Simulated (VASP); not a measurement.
W:

```
W
1.0
    -1.62287    1.62287    1.62287
     1.62287   -1.62287    1.62287
     1.62287    1.62287   -1.62287
W
1
Direct
  0.00000 0.00000 0.00000
```

Base run:

```yaml
Program: VASP 6.6.1
Functional: r2SCAN
Potentials_or_basis: VASP PAW PBE potentials, release 64 (W_sv)
Cutoff: 550 eV
k_mesh: 8 × 8 × 8
Occupations: fermi-dirac, width 0.1 eV
Spin: no spin polarisation
Hubbard_terms: W d U = 3.0 eV
```

Its results: band gap on the k mesh zero (bands 7 and 8 overlap by 5.97 eV); pressure -11.4 GPa.

The run is repeated on the same cell with these changes: hubbard terms from W d U = 3.0 eV to none. What comes out?

Band gap on the k mesh zero (bands 7 and 8 overlap by 5.96 eV); pressure -18.9 GPa.

Caveats: the cell stands under tension; the PAW data sets were made with another functional, which shifts forces and pressure a little; spin-orbit coupling is left out, which moves the levels of the heavy elements; U without spin polarisation on a metal has little footing (at least some runs); the U is typed as a test and isn't derived for this compound (at least some runs).

Wall time of the runs: r2SCAN single point, 22 s on one MPI rank of Intel Xeon (Emerald Rapids); r2SCAN+U single point, 30 s on one MPI rank of Intel Xeon 8481C. Launch command: `mpirun -np 1 vasp_std > vasp.out`. This isn't a like-for-like benchmark. The hosts were shared, so the times are rough.
